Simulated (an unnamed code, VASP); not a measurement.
## TaN in VASP and in the unnamed code

Contents of INCAR:

```
SYSTEM = TaN
PREC = Accurate
ENCUT = 520
EDIFF = 1E-7
ISMEAR = 0
SIGMA = 0.1
LREAL = .FALSE.
LASPH = .TRUE.
NELM = 60
ALGO = Normal
ISIF = 2
LWAVE = .FALSE.
LCHARG = .FALSE.
GGA = PS
NBANDS = 24
```

KPOINTS

```
regular mesh
0
G
  16 16 12
  0 0 0
```

File POSCAR:

```
TaN
1.0
    2.1878447014      2.1878447014      0.0000000000
   -2.1878447014      2.1878447014      0.0000000000
    0.0000000000      0.0000000000      4.5069600849
Ta N
2 2
Direct
    0.5000000000      0.5000000000      0.0000000000
    0.0000000000      0.0000000000      0.5000000000
    0.0000000000      0.0000000000      0.0000000000
    0.5000000000      0.5000000000      0.5000000000
```

Input for the unnamed code:

```yaml
crystal:
  lattice:
    - [2.1878447014, 2.1878447014, 0.0]
    - [-2.1878447014, 2.1878447014, 0.0]
    - [0.0, 0.0, 4.5069600849]
  atoms:
    - { symbol: Ta, position: [0.5, 0.5, 0.0] }
    - { symbol: Ta, position: [0.0, 0.0, 0.5] }
    - { symbol: "N", position: [0.0, 0.0, 0.0] }
    - { symbol: "N", position: [0.5, 0.5, 0.5] }
basis:
  ecutwfc: 420
kpoints:
  mp_grid: { grid: [16, 16, 12] }
hamiltonian:
  xc: pbesol
scf:
  occupations: { method: gaussian, width: 0.1 }
output:
  forces: true
  stress: true
  eigenvalues: true
```

Change from the starting cell: strain along c alone, the other axes held, atoms relaxed: +3.0 %.

Alike in both runs: task single point; functional PBEsol; k mesh 16 × 16 × 12; occupations gaussian, width 0.1 eV; no spin polarisation.

```csv
,VASP,unnamed code
version,VASP 6.6.1,unnamed code
potentials or method,"VASP PAW PBE potentials, release 64 (Ta_pv, N)","scalar-relativistic, plane waves, PAW"
plane-wave cutoff (eV),520,420
valence electrons in the cell,32,36
```

VASP gave:

| Item | Value |
| --- | --- |
| gap on the k mesh at the Fermi level (eV) | none |
| pressure (GPa) | -8.3 |
| traceless stress, the component that is largest in VASP (GPa) | -8.87 |

**Question.** What did the unnamed code give for the same quantities?

**Answer.** gap on the k mesh at the Fermi level (eV): none; pressure (GPa): -9.2; traceless stress, the component that is largest in VASP (GPa): -8.80.

VASP's potentials were made for PBE, not for PBEsol. A gap of «none» marks a metal or a gap that the smearing closes. VASP's potentials hold 32 valence electrons a cell and the unnamed code's 36, so a difference there can come from the potentials and not from the codes.

Neither program's run includes spin-orbit coupling.

Run times:

- unnamed code: 13 s of wall time on 1 thread of an Intel Xeon 6975P-C (Granite Rapids), started by `dft run input.yaml --threads 1 --pin off --max-ram 2560MiB --backend cpu --events-out ev --progress --plain --runs-dir out`.

Each time is that of a single run on a host shared with other jobs, which can slow it. A time includes anything else that the run computed. The unnamed code was a development build.
